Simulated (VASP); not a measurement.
Ag2HgGeSe4, 8 atoms in the cell. The typed cell holds 8 atoms: a = 7.315 Å, b = 7.348 Å, c = 7.296 Å, α = 131.56°, β = 131.73°, γ = 70.08°. 

```yaml
Program: VASP 6.6.1
Task: relaxation of cell and atoms
Functional: PBEsol
Potentials_or_basis: VASP PAW PBE potentials, release 64 (Ag, Hg, Ge_d, Se)
Cutoff: 600 eV
k_mesh: 4 × 4 × 4
Occupations: fermi-dirac, width 0.05 eV
Spin: no spin polarisation
Dipole_correction: no
Further_INCAR_settings: ALGO = Normal; EDIFF = 1e-06; IBRION = 2; EDIFFG = -0.01; NSW = 100; ISIF = 3
```

Potentials or basis: VASP PAW PBE potentials, release 64 (Ag, Hg, Ge_d, Se).

Run with:

```sh
$ cat potpaw_PBE.64/Ag/POTCAR potpaw_PBE.64/Hg/POTCAR potpaw_PBE.64/Ge_d/POTCAR potpaw_PBE.64/Se/POTCAR > POTCAR
$ mpirun -np 2 vasp_std > vasp.out
```

Hardware: 2 MPI ranks on AMD EPYC 7R13 Processor (Zen 3) (shared host).

**Question.** Estimate the wall time of this run.

**Answer.** Wall time 61 min on 2 MPI ranks on AMD EPYC 7R13 Processor (Zen 3) (shared host), peak memory 0.83 GiB a rank. Counts: scf iterations 159, k points 36, ion steps 27.
